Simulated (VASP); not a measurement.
Input of a VASP 6.6.1 run:

The input INCAR:

```
PREC = Accurate
ENCUT = 500
EDIFF = 1E-6
ISMEAR = -1
SIGMA = 0.05
LREAL = False
LASPH = True
NELM = 120
ALGO = Normal
ISIF = 2
LWAVE = False
LCHARG = False
GGA = B5
ALDAX = 1.0
AGGAX = 1.0
AGGAC = 1.0
ALDAC = 0.0
NBANDS = 50
GGA_COMPAT = False
```

The input KPOINTS:

```
regular mesh
0
Gamma
  3 7 6
```

POSCAR

```
SnS
1.0
   11.2741743471      0.0000000000      0.0000000000
    0.0000000000      4.0134047430      0.0000000000
    0.0000000000      0.0000000000      4.3627028232
Sn S
4 4
Direct
    0.8806000000      0.7500000000      0.8802000000
    0.6194000000      0.2500000000      0.3802000000
    0.3806000000      0.7500000000      0.6198000000
    0.1194000000      0.2500000000      0.1198000000
    0.1492000000      0.7500000000      0.5207000000
    0.3508000000      0.2500000000      0.0207000000
    0.6492000000      0.7500000000      0.9793000000
    0.8508000000      0.2500000000      0.4793000000
```

Potentials or basis: VASP PAW PBE potentials, release 64 (Sn_d, S).

Launch:

```sh
$ cat potpaw_PBE.64/Sn_d/POTCAR potpaw_PBE.64/S/POTCAR > POTCAR
$ mpirun -np 1 vasp_std > vasp.out
```

Problem. Estimate the band gap on the k mesh.

Solution. 1.16 eV (least direct gap 1.25 eV).

Problem. What does it give for the largest force?

Solution. 0.105 eV/Å.

Forces in eV/Å, atoms in the order of the input:
```
Sn   0.072  0.000  0.025
Sn  -0.072  0.000  0.025
Sn   0.072  0.000 -0.025
Sn  -0.072  0.000 -0.025
S   -0.091  0.000  0.053
S    0.091  0.000  0.053
S   -0.091  0.000 -0.053
S    0.091  0.000 -0.053
```

Caveat: the PAW data sets were made with another functional, which shifts forces and pressure a little; spin-orbit coupling is left out, which moves the levels of the heavy elements. A k mesh can miss the band edges.

The BLYP single point behind this (8 atoms in its input) took 6.2 min of wall time on one MPI rank of virtual AMD Turin. The host was shared, so the time is rough.
